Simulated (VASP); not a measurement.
# InSb (R3m) in VASP: relaxation of the atoms with HSE06

Aim: the relaxation of the atoms of InSb with HSE06.

All numbers are computed with VASP 6.6.1; they aren't measurements. Logs are shortened: lines on timing, memory, paths and dates and some standing lists are left out, and cuts for length are marked.

**1. The cell of the first run**

Symmetry: R3m, No. 160, trigonal system. The conventional cell has a = 4.582 Å, b = 4.582 Å, c = 11.224 Å, α = 90.00°, β = 90.00°, γ = 120.00°. Within 3.7 Å of In (site symmetry 3m) lie 4 Sb at 2.79 to 2.85 Å. Sb (site symmetry 3m) has 4 In at 2.79 to 2.85 Å within 3.7 Å.

**2. Relaxation of the atoms, HSE06**

Contents of POSCAR:

```
InSb
1.0
    0.0000000000      3.2400000000      3.2400000000
    3.2400000000      0.0000000000      3.2400000000
    3.2400000000      3.2400000000      0.0000000000
In Sb
1 1
Direct
    0.0000000000      0.0000000000      0.0000000000
    0.2540000000      0.2540000000      0.2540000000
```

Contents of INCAR.step1:

```
SYSTEM = InSb
PREC = Accurate
ENCUT = 450
EDIFF = 1E-5
ISMEAR = -1
SIGMA = 0.1
LREAL = .False.
LASPH = .True.
NELM = 120
ALGO = Normal
LWAVE = .True.
LCHARG = .False.
GGA = PE
NBANDS = 16
GGA_COMPAT = .False.
IBRION = 2
EDIFFG = -0.01
NELMIN = 4
NSW = 100
```

Contents of INCAR.step2:

```
SYSTEM = InSb
PREC = Accurate
ENCUT = 450
EDIFF = 1E-7
ISMEAR = -1
SIGMA = 0.1
LREAL = .False.
LASPH = .True.
NELM = 120
ALGO = Normal
ISIF = 2
LWAVE = .False.
LCHARG = .False.
GGA = PE
LHFCALC = .True.
HFSCREEN = 0.2079
PRECFOCK = Normal
IBRION = 2
NSW = 28
EDIFFG = -0.005
ISTART = 1
GGA_COMPAT = .False.
NELMIN = 4
```

Contents of KPOINTS:

```
Automatic mesh
0
Gamma
  2 2 2
  0 0 0
```

Potentials or basis: VASP PAW PBE potentials, release 64 (In_d, Sb).

On the command line:

```sh
$ cat potpaw_PBE.64/In_d/POTCAR potpaw_PBE.64/Sb/POTCAR > POTCAR
$ cp INCAR.step1 INCAR
$ mpirun -np 1 vasp_std > vasp.out
$ cp INCAR.step2 INCAR
$ mpirun -np 1 vasp_std > vasp.out
```

OUTCAR:

```text
SYSTEM = InSb
   PREC = Accurate
   ENCUT = 450
   EDIFF = 1E-7
   ISMEAR = -1
   LREAL = .False.
   LASPH = .True.
   NELM = 120
   ISIF = 2
   GGA = PE
   LHFCALC = .True.
   HFSCREEN = 0.2079
   PRECFOCK = Normal
   IBRION = 2
   NSW = 28
   EDIFFG = -0.005
   ISTART = 1
   NELMIN = 4

 ion  position               nearest neighbor table
   1  0.000  0.000  0.000-   2 2.79   2 2.79   2 2.79   2 2.85
   2  0.254  0.254  0.254-   1 2.79   1 2.79   1 2.79   1 2.85

  LATTYP: Found a face centered cubic cell.
 ALAT       =     6.4800000000

  Lattice vectors:

 A1 = (   0.0000000000,   3.2400000000,   3.2400000000)
 A2 = (   3.2400000000,   0.0000000000,   3.2400000000)
 A3 = (   3.2400000000,   3.2400000000,   0.0000000000)

Analysis of symmetry for initial positions (statically):
=====================================================================
 Subroutine PRICEL returns:
 Original cell was already a primitive cell.

 Routine SETGRP: Setting up the symmetry group for a
 face centered cubic supercell.

 Subroutine GETGRP returns: Found  6 space group operations
 (whereof  6 operations were pure point group operations)
 out of a pool of 48 trial point group operations.

The static configuration has the point symmetry C_3v.

Analysis of symmetry for dynamics (positions and initial velocities):
=====================================================================
 Subroutine PRICEL returns:
 Original cell was already a primitive cell.

 Routine SETGRP: Setting up the symmetry group for a
 face centered cubic supercell.

 Subroutine GETGRP returns: Found  6 space group operations
 (whereof  6 operations were pure point group operations)
 out of a pool of 48 trial point group operations.

The dynamic configuration has the point symmetry C_3v.

 Subroutine INISYM returns: Found  6 space group operations
 (whereof  6 operations are pure point group operations),
 and found     1 'primitive' translations

----------------------------------------------------------------------------------------

                                     Primitive cell

  volume of cell :      68.0244

  direct lattice vectors                    reciprocal lattice vectors
     0.000000000  3.240000000  3.240000000    -0.154320988  0.154320988  0.154320988
     3.240000000  0.000000000  3.240000000     0.154320988 -0.154320988  0.154320988
     3.240000000  3.240000000  0.000000000     0.154320988  0.154320988 -0.154320988
[... 64 lines left out ...]
   LREAL  =      F    real-space projection
   EDIFFG = -.5E-02   stopping-criterion for IOM
   NSW    =     28    number of steps for IOM
   IBRION =      2    ionic relax: 0-MD 1-quasi-New 2-CG
   NFREE  =      1    steps in history (QN), initial steepest desc. (CG)
   ISIF   =      2    stress and relaxation
   ISYM   =      3    0-nonsym 1-usesym 2-fastsym
   POTIM  = 0.5000    time-step for ionic-motion
   TEBEG  =    0.0;   TEEND  =   0.0 temperature during run
   PSTRESS=    0.0 pullay stress
   NELECT =      18.0000    total number of electrons
   NUPDOWN=      -1.0000    fix difference up-down
   EMIN   =  10.00;   EMAX   =-10.00  energy-range for DOS
   EFERMI =   0.00;   METHOD = LEGACY
   ISMEAR =    -1;   SIGMA  =   0.10  broadening in eV -4-tet -1-fermi 0-gaus
   EFERMI_NEDOS =   21; number of points for ismear=-14 and -15
   IALGO  =     38    algorithm
   IMIX   =      1    mixing-type and parameters
     AMIX     =   0.40;   BMIX     =  1.00
     AMIX_MAG =   1.60;   BMIX_MAG =  1.00
  volume/ion in A,a.u.               =      34.01       229.53
  Fermi-wavevector in a.u.,A,eV,Ry     =   1.051019  1.986138 15.029559  1.104641
  Thomas-Fermi vector in A             =   2.186046
   LORBIT       =      0    0 simple, 1 ext, 2 COOP (PROOUT), +10 PAW based schemes
   GGA     = PE    functional components
   LHFCALC =     T    Hartree Fock is set to
   PRECFOCK=normal    Normal, Fast or Accurate (Low or Medium for compatibility)
   ENCUT4O =  -1.0   cutoff for four orbital integrals eV
   NKREDX  =     1    reduce k-point grid by
   NKREDY  =     1    reduce k-point grid by
   NKREDZ  =     1    reduce k-point grid by
   AEXX    =    0.2500 exact exchange contribution
   HFSCREEN=    0.2079 screening length (either q_TF or 0.3 A-1)
   HFSCREENC=   0.2079 screening length for correlation (either q_TF or 0.3 A-1)
   ENCUTFOCK=  -1.0 apply spherical cutoff to Coloumb kernel
   IVDW    =     0    specifies the selected vdW correction
   LEPSILON=     F    determine dielectric tensor
   LRPA    =     F    only Hartree local field effects (RPA)
 conjugate gradient relaxation of ions
 non-spin polarized calculation
  energy-cutoff  :      450.00
  volume of cell :       68.02
 maximum number of plane-waves:      1476
 NGX is ok and might be reduce to    32
  NGX = 24; NGY = 24; NGZ = 24

--------------------------------------- Ionic step        1  -------------------------------------------

 number of electron      18.0000011 magnetization

 Free energy of the ion-electron system (eV)
  ---------------------------------------------------
  ext. energy  EPLUGINS =         0.00000000
  ---------------------------------------------------
  free energy    TOTEN  =        -6.63377956 eV

  energy without entropy =       -6.62590713  energy(sigma->0) =       -6.62984335

------------------------ aborting loop because EDIFF is reached ----------------------------------------

  FORCE on cell =-STRESS in cart. coord.  units (eV):
  Direction    XX          YY          ZZ          XY          YZ          ZX
  --------------------------------------------------------------------------------------
  -------------------------------------------------------------------------------------
  Total        1.8482792      1.8482792      1.8482792     -0.1722669     -0.1722669     -0.1722669
  in kB       43.5324531     43.5324531     43.5324531     -4.0573964     -4.0573964     -4.0573964
  external PRESSURE =      43.5324531 kB  Pullay stress =       0.0000000 kB
[... 59 lines left out ...]
--------------------------------------- Ionic step        3  -------------------------------------------

 number of electron      18.0000001 magnetization

 Free energy of the ion-electron system (eV)
  ---------------------------------------------------
  ext. energy  EPLUGINS =         0.00000000
  ---------------------------------------------------
  free energy    TOTEN  =        -6.64101537 eV

  energy without entropy =       -6.63411506  energy(sigma->0) =       -6.63756521

 E-fermi :   5.2504     XC(G=0):  -7.1066

 val. band max:        4.7785263510   @ k =   0.0000   0.0000   0.0000
 cond. band min:       5.6122988635   @ k =   0.0000   0.0000   0.0000
 fundamental gap:      0.8337725125
 Fermi energy:         5.2504100897

 k-point     1 :       0.0000    0.0000    0.0000
  band No.  band energies     occupation
      1     -11.7054      2.00000
      2     -11.7053      2.00000
      3     -11.7053      2.00000
      4     -11.6200      2.00000
      5     -11.6200      2.00000
      6      -6.7296      2.00000
      7       4.7780      1.98239
      8       4.7780      1.98239
      9       4.7785      1.98231
     10       5.6123      0.05222
     11       8.5050      0.00000
     12       8.5053      0.00000
     13       8.5053      0.00000
[... 75 lines left out ...]
  FREE ENERGIE OF THE ION-ELECTRON SYSTEM (eV)
  ---------------------------------------------------
  free  energy   TOTEN  =        -6.6410153679 eV

  energy  without entropy=       -6.6341150619  energy(sigma->0) =       -6.63756521

 reached required accuracy - stopping structural energy minimisation
```

OSZICAR.step1:

```text
N       E                     dE             d eps       ncg     rms          rms(c)
DAV:   1     0.110463814548E+03    0.11046E+03   -0.73069E+03   128   0.101E+03
DAV:   2     0.203145941015E+01   -0.10843E+03   -0.10346E+03   136   0.265E+02
DAV:   3    -0.496623744808E+01   -0.69977E+01   -0.69233E+01   144   0.714E+01
DAV:   4    -0.518118715936E+01   -0.21495E+00   -0.21478E+00   184   0.137E+01
[... 15 lines left out ...]
       N       E                     dE             d eps       ncg     rms          rms(c)
DAV:   1    -0.498064907151E+01    0.12480E-02   -0.13671E+00   168   0.673E+00    0.292E-01
DAV:   2    -0.498356558665E+01   -0.29165E-02   -0.33054E-02   176   0.160E+00    0.111E-01
DAV:   3    -0.498352950550E+01    0.36081E-04   -0.42368E-04   168   0.218E-01    0.860E-02
DAV:   4    -0.498352259186E+01    0.69136E-05   -0.67349E-05   176   0.966E-02
   3 F= -.49835226E+01 E0= -.49527134E+01  d E =-.359039E-02
```

Wall time 1.8 min (1 thread of AMD EPYC 9R45 (Zen 5), shared host); peak memory 0.26 GiB.

Results:

* Free energy: -6.6410 eV
* Energy gained by relaxing: 3.6 meV/atom
* Ionic steps: 3
* Pressure after relaxing: 4.3 GPa
* Band gap on the k mesh: 0.83 eV, direct

The path:
| step | energy change (eV) | largest force (eV/Å) | pressure (GPa) |
| --- | --- | --- | --- |
| 1 | 0.0000 | 0.3123 | 4.35 |
| 2 | -0.0064 | 0.1092 | 4.29 |
| 3 | -0.0072 | 0.0002 | 4.29 |

Final structure:
```
CELL_PARAMETERS angstrom
0.00000 3.24000 3.24000
3.24000 0.00000 3.24000
3.24000 3.24000 0.00000
ATOMIC_POSITIONS crystal
In 0.00200 0.00200 0.00200
Sb 0.25200 0.25200 0.25200
```

Levels at points of the mesh, in eV from the valence-band top:
| k point | band 6 | band 7 | band 8 | band 9 | band 10 | band 11 | band 12 | band 13 |
| --- | --- | --- | --- | --- | --- | --- | --- | --- |
| (0.00, 0.00, 0.00) | -11.51 | 0.00 | 0.00 | 0.00 | 0.83 | 3.73 | 3.73 | 3.73 |
| (0.50, 0.00, 0.00) | -9.98 | -5.94 | -1.07 | -1.07 | 1.41 | 4.61 | 4.61 | 7.05 |
| (0.50, 0.50, 0.50) | -9.98 | -5.94 | -1.07 | -1.07 | 1.41 | 4.61 | 4.61 | 7.05 |
| (0.50, 0.50, 0.00) | -9.27 | -6.31 | -2.40 | -2.40 | 2.08 | 2.14 | 9.35 | 9.35 |

Caveat: the k points lie up to 0.84 Å⁻¹ apart; the PAW data sets were made with another functional, which shifts forces and pressure a little; spin-orbit coupling is left out, which moves the levels of the heavy elements.
